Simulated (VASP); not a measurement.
# BeS5: single point with PBE

The system is BeS5.

```xyz
6
Lattice="7.5380 0.0000 0.0000 0.0000 7.5380 0.0000 0.0000 0.0000 3.6805" Properties=species:S:1:pos:R:3 pbc="T T T"
Be    3.7690    3.7690    0.0000
S     3.7690    3.7690    1.8402
S     1.0640    1.0640    0.0000
S     6.4740    6.4740    0.0000
S     6.4740    1.0640    0.0000
S     1.0640    6.4740    0.0000
```

The cell was generated, and may not be a known phase.

| Item | Value |
| --- | --- |
| Program | VASP 6.6.1 |
| Task | single point |
| Functional | PBE |
| Potentials or basis | VASP PAW PBE potentials, release 64 (Be, S) |
| Cutoff | 520 eV |
| k mesh | 6 × 6 × 10 |
| Occupations | gaussian, width 0.1 eV |
| Spin | no spin polarisation |

```json
{
  "Pressure": "-0.2 GPa",
  "Largest force": "0.119 eV/Å",
  "Band gap on the k mesh": "zero (bands 16 and 17 overlap by 0.31 eV)"
}
```

Forces on the atoms (eV/Å):
```
Be   0.000  0.000  0.000
S    0.000  0.000  0.000
S   -0.084 -0.084  0.000
S    0.084  0.084  0.000
S    0.084 -0.084  0.000
S   -0.084  0.084  0.000
```

Stress tensor (GPa, compression positive):
```
-0.29  0.00  0.00
 0.00 -0.29  0.00
 0.00  0.00  0.00
```

Levels at points of the mesh, in eV from the Fermi level:
| k point | band 12 | band 13 | band 14 | band 15 | band 16 | band 17 | band 18 | band 19 | band 20 | band 21 |
| --- | --- | --- | --- | --- | --- | --- | --- | --- | --- | --- |
| (0.00, 0.00, 0.00) | -3.14 | -3.14 | -1.79 | -1.79 | 0.19 | 0.19 | 0.55 | 2.40 | 2.47 | 2.92 |
| (0.50, 0.00, 0.00) | -3.36 | -3.28 | -1.80 | -1.79 | -0.27 | 0.16 | 0.55 | 2.29 | 2.82 | 3.06 |
| (0.50, 0.50, 0.00) | -3.22 | -3.22 | -1.80 | -1.80 | -0.10 | -0.10 | 0.55 | 1.81 | 2.13 | 3.87 |
| (0.00, 0.00, 0.50) | -3.45 | -3.45 | -2.16 | -2.16 | -0.91 | 0.44 | 0.44 | 1.82 | 1.82 | 2.60 |
| (0.50, 0.00, 0.50) | -3.43 | -3.41 | -2.26 | -2.20 | -0.82 | 0.23 | 0.47 | 1.36 | 1.66 | 2.58 |
| (0.50, 0.50, 0.50) | -3.47 | -3.47 | -2.15 | -2.15 | -0.94 | 0.10 | 0.10 | 1.99 | 1.99 | 2.44 |

Run time: 6.4 min on 1 thread of Intel(R) Xeon(R) 6975P-C (Granite Rapids), on a shared host, peak memory 0.43 GiB.

Caveat: semilocal functionals underestimate gaps, and a narrow one can read as zero.
